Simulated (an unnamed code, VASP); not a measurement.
Two plane-wave programs on MgO2

File INCAR:

```
SYSTEM = MgO2
PREC = Accurate
ENCUT = 840
EDIFF = 1E-6
ISMEAR = 0
SIGMA = 0.05
LREAL = .False.
LASPH = .True.
NELM = 120
ALGO = Normal
ISIF = 2
LWAVE = .False.
LCHARG = .False.
GGA = PS
NBANDS = 18
GGA_COMPAT = .False.
```

KPOINTS

```
Automatic mesh
0
Gamma
  12 12 12
  0 0 0
```

Contents of POSCAR:

```
MgO2
1.0
    1.5405705754      0.8894488364      3.2144605649
   -1.5405705754      0.8894488364      3.2144605649
    0.0000000000     -1.7788976728      3.2144605649
Mg O
1 2
Direct
    0.0000000000      0.0000000000      0.0000000000
    0.4287860000      0.4287860000      0.4287860000
    0.5712140000      0.5712140000      0.5712140000
```

Input for the unnamed code:

```yaml
crystal:
  lattice:
    - [1.5405705754, 0.8894488364, 3.2144605649]
    - [-1.5405705754, 0.8894488364, 3.2144605649]
    - [0.0, -1.7788976728, 3.2144605649]
  atoms:
    - { symbol: Mg, position: [0.0, 0.0, 0.0] }
    - { symbol: O, position: [0.428786, 0.428786, 0.428786] }
    - { symbol: O, position: [0.571214, 0.571214, 0.571214] }
basis:
  ecutwfc: 420
kpoints:
  mp_grid: { grid: [12, 12, 12] }
hamiltonian:
  xc: pbesol
scf:
  occupations: { method: gaussian, width: 0.05 }
output:
  forces: true
  stress: true
  eigenvalues: true
```

Change from the starting cell: strain -0.040 along x and y, -0.080 along z, atoms carried along.

Alike in both runs: task single point; functional PBEsol; k mesh 12 × 12 × 12; occupations gaussian, width 0.05 eV; no spin polarisation.

|  | VASP | unnamed code |
| --- | --- | --- |
| version | VASP 6.6.1 | unnamed code |
| potentials or method | VASP PAW PBE potentials, release 64 (Mg_sv, O) | scalar-relativistic, plane waves, PAW |
| plane-wave cutoff (eV) | 840 | 420 |
| valence electrons in the cell | 22 | 22 |

```tsv
	VASP	unnamed code	unnamed code less VASP
gap on the k mesh at the Fermi level (eV)	3.54	3.55	+0.011
least direct gap on the mesh (eV)	3.76	3.77	+0.018
pressure (GPa)	28.3	27.4	-0.86
traceless stress, the component that is largest in VASP (GPa)	27.33	25.85	-1.473
rms of the force components (eV/Å)	1.155	1.045	-0.1099
```

VASP's potentials were made for PBE, not for PBEsol. Atom by atom the forces differ by 0.110 eV/Å (rms over components).

Run times:

- unnamed code: 2.1 s of wall time on 1 thread (processor not recorded), started by `dft run input.yaml --threads 1 --pin off --max-ram 1228MiB --backend cpu --events-out ev --progress --plain --runs-dir out`.

Each time is that of a single run on a host shared with other jobs, which can slow it. A time includes anything else that the run computed. The unnamed code was a development build.
